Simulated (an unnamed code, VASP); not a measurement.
Ge: VASP beside the unnamed code

```
CELL_PARAMETERS angstrom
1.95168 1.12680 3.61916
-1.95168 1.12680 3.61916
0.00000 -2.25361 3.61916
ATOMIC_POSITIONS crystal
Ge 0.22754 0.22754 0.22754
Ge 0.77246 0.77246 0.77246
```

Alike in both runs: task relaxation of cell and atoms; functional r2SCAN; k mesh 6 × 6 × 6; occupations gaussian, width 0.1 eV; no spin polarisation.

|  | VASP | unnamed code |
| --- | --- | --- |
| version | VASP 6.6.1 | unnamed code |
| potentials or method | VASP PAW PBE potentials, release 64 (Ge_d), cutoff 600 eV | scalar-relativistic, plane waves, PAW |
| valence electrons in the cell | 28 | 28 |

The unnamed code gave:

```
gap on the k mesh at the Fermi level, each at its own relaxed structure (eV) : none
relaxed volume (Å³/atom)                                                     : 19.35
relaxed cell length with the largest relative difference (Å)                 : 3.825
```

Question: Estimate VASP's values.

Answer: gap on the k mesh at the Fermi level, each at its own relaxed structure (eV): none; relaxed volume (Å³/atom): 19.35; relaxed cell length with the largest relative difference (Å): 3.775.

VASP's potentials were made for PBE, not for r2SCAN. A gap of «none» marks a metal or a gap that the smearing closes.

Noted on VASP's run: the volume moved by over 15 %.
